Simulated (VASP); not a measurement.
# Br: electric field gradients with PBE

Crystal: Br.

```
Br
1.0
     0.00000    3.55896    3.55896
     3.55896    0.00000    3.55896
     3.55896    3.55896    0.00000
Br
2
Direct
  0.00000 0.00000 0.00000
  0.25000 0.25000 0.25000
```

This cell differs from its parent crystal: volume scaled by 1.05.

| Property | Result |
| --- | --- |
| Program | VASP 6.6.1 |
| Task | electric field gradients |
| Functional | PBE |
| Potentials or basis | VASP PAW PBE potentials, release 64 (Br) |
| Cutoff | 520 eV |
| k mesh | 14 × 14 × 14 |
| Occupations | fermi-dirac, width 0.05 eV |
| Spin | no spin polarisation |
| Dipole correction | no |
| Further INCAR settings | ALGO = Normal; EDIFF = 1e-08; NBANDS = 14 |

```
Pressure               : -0.6 GPa
Band gap on the k mesh : zero (band 7 reaches -1.37 eV, above the bottom of band 8 at -2.45 eV)
```

Levels at points of the mesh, in eV from the Fermi level:
```
           k point  band 3  band 4  band 5  band 6  band 7  band 8  band 9  band 10  band 11  band 12
(0.00, 0.00, 0.00)   -2.48   -2.48   -2.48   -0.77   -0.77   -0.77    5.29     9.22     9.22    10.52
(0.50, 0.00, 0.00)   -2.91   -2.83   -2.83   -0.28   -0.28   -0.19    7.67     7.83     8.96     8.96
(0.50, 0.50, 0.00)   -3.21   -3.21   -1.69   -1.69    0.31    0.31    7.24     7.24    10.66    10.66
```

Wall time 3.3 min on 1 thread of Intel Xeon 6975P-C, on a shared host, peak memory 0.3 GiB.

Caveat: without QUAD_EFG the Cq values of the log hold for a quadrupole moment of 1 mb, not for the nuclei.
